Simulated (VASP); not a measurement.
Crystal: NdAgO4.

```
Nd Ag O
1.0
     3.70339    0.00000    0.00000
     0.00000    3.70339    0.00000
     0.00000    0.00000    5.31519
Nd Ag O
1 1 4
Direct
  0.00000 0.00000 0.00000
  0.50000 0.50000 0.50000
  0.50000 0.00000 0.73387
  0.00000 0.50000 0.26613
  0.50000 0.00000 0.26613
  0.00000 0.50000 0.73387
```

The cell was generated, and may not be a known phase.

```yaml
Program: VASP 6.6.1
Task: relaxation of cell and atoms
Functional: PBE
Potentials_or_basis: VASP PAW PBE potentials, release 64 (Nd, Ag, O)
Cutoff: 600 eV
k_mesh: 6 × 6 × 4
Occupations: gaussian, width 0.1 eV
Spin: no spin polarisation
```

At the start: pressure 2.4 GPa; volume 12.15 Å³/atom.

Problem. How do energy, volume and symmetry change on relaxing?

Solution. Over 8 steps the energy falls by 83.4 meV/atom and the volume is 12.52 Å³/atom (+3.0 %); space group P4/mmm (No. 123, to 0.1 Å) before and after.

Step by step:
```tsv
step	energy change (eV)	largest force (eV/Å)	pressure (GPa)	volume (Å³)
1	0.0000	1.6040	2.38	72.90
2	-0.3976	0.7338	-1.00	74.80
3	-0.4653	0.1608	-2.22	76.07
4	-0.4655	0.1890	-2.18	76.01
5	-0.4855	0.0661	2.04	74.08
6	-0.4877	0.0053	1.05	74.52
7	-0.4988	0.0118	0.27	74.91
8	-0.5003	0.0209	0.08	75.09
```

Final structure:
```cif
data_structure
_symmetry_space_group_name_H-M 'P 1'
_symmetry_Int_Tables_number 1
_cell_length_a 3.7527
_cell_length_b 3.7527
_cell_length_c 5.3323
_cell_angle_alpha 90.000
_cell_angle_beta 90.000
_cell_angle_gamma 90.000
_cell_volume 75.09
loop_
_atom_site_label
_atom_site_type_symbol
_atom_site_fract_x
_atom_site_fract_y
_atom_site_fract_z
_atom_site_occupancy
Nd1 Nd 0.00000 0.00000 0.00000 1
Ag1 Ag 0.50000 0.50000 0.50000 1
O1 O 0.50000 0.00000 0.76166 1
O2 O 0.00000 0.50000 0.23834 1
O3 O 0.50000 0.00000 0.23834 1
O4 O 0.00000 0.50000 0.76166 1
```

Caveat: an odd number of electrons without spin polarisation forces a metal; a magnetic or distorted state may lie lower; the run has no spin polarisation; semilocal functionals describe open f shells poorly, which spoils levels, moments and volumes.

Run time: the PBE cell relaxation behind this (6 atoms in its input) took 52 min on one MPI rank of virtual AMD Turin. Launch command: `mpirun -np 1 vasp_std > vasp.out`. The host was shared with other jobs.
